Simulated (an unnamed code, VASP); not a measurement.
BeS: VASP beside the unnamed code

POSCAR

```
BeS
1.0
   -0.0219892001      2.4366600925      2.4366600925
    2.4366600925     -0.0219892001      2.4366600925
    2.4366600925      2.4366600925     -0.0219892001
Be S
1 1
Direct
   -0.0004183683     -0.0004183683     -0.0004183683
    0.2504183683      0.2504183683      0.2504183683
```

The input INCAR.step1:

```
PREC = Accurate
ENCUT = 520
ISMEAR = 0
SIGMA = 0.01
LREAL = F
LASPH = T
NELM = 60
NBANDS = 11
GGA = PE
ALGO = Normal
EDIFF = 1E-4
LWAVE = T
LCHARG = F
```

Contents of INCAR.step2:

```
PREC = Accurate
ENCUT = 520
EDIFF = 1E-6
ISMEAR = 0
SIGMA = 0.01
LREAL = F
LASPH = T
NELM = 60
ALGO = Normal
ISIF = 2
LWAVE = F
LCHARG = F
METAGGA = R2SCAN
LMIXTAU = T
NBANDS = 11
ISTART = 1
```

The input KPOINTS:

```
Automatic mesh
0
Gamma
  10 10 10
```

Input for the unnamed code:

```yaml
crystal:
  lattice:
    - [-0.0219892001, 2.4366600925, 2.4366600925]
    - [2.4366600925, -0.0219892001, 2.4366600925]
    - [2.4366600925, 2.4366600925, -0.0219892001]
  atoms:
    - { symbol: Be, position: [-0.0004183683, -0.0004183683, -0.0004183683] }
    - { symbol: S, position: [0.2504183683, 0.2504183683, 0.2504183683] }
kpoints:
  mp_grid: { grid: [10, 10, 10] }
  band_path:
    path:
      - [0.0, 0.0, 0.0]
      - [-0.5, -0.5, 0.0]
      - [-0.375, -0.375, 0.25]
      - [-0.375, 0.0, 0.375]
      - [0.0, 0.0, 0.5]
      - [-0.5, -0.25, 0.25]
      - [-0.0375, 0.0, 0.0375]
      - [0.0, 0.5, 0.5]
    npoints: 1
hamiltonian:
  xc: r2scan
scf:
  occupations: { method: fixed }
  n_extra_bands: 4
output:
  forces: true
  stress: true
  eigenvalues: true
```

Change from the starting cell: epitaxial_111 strain +1.0%.

Alike in both runs: task single point; functional r2SCAN; k mesh 10 × 10 × 10; no spin polarisation.

```csv
,VASP,unnamed code
version,VASP 6.6.1,unnamed code
potentials or method,"VASP PAW PBE potentials, release 64 (Be, S)","plane waves, PAW"
plane-wave cutoff (eV),520,500
occupations,"gaussian, width 0.01 eV",fixed
valence electrons in the cell,8,8
```

```tsv
	VASP	unnamed code	unnamed code less VASP
gap on the k mesh at the Fermi level (eV)	3.57	3.56	-0.009
pressure (GPa)	-1.3	-1.5	-0.26
traceless stress, the component that is largest in VASP (GPa)	0.76	0.76	+0.004
```

VASP's potentials were made for PBE, not for r2SCAN.

Time and hardware:

- unnamed code: 3.1 s of wall time on 2 threads of an AMD EPYC 7R13 (Zen 3), started by `dft run input.yaml --threads 2 --pin off --max-ram 29491MiB --backend cpu --events-out ev --progress --plain --runs-dir out`.

Each time is that of a single run on a host shared with other jobs, which can slow it. A run may also have computed things that aren't shown. The unnamed code was a development build. These times show the scale of the cost.
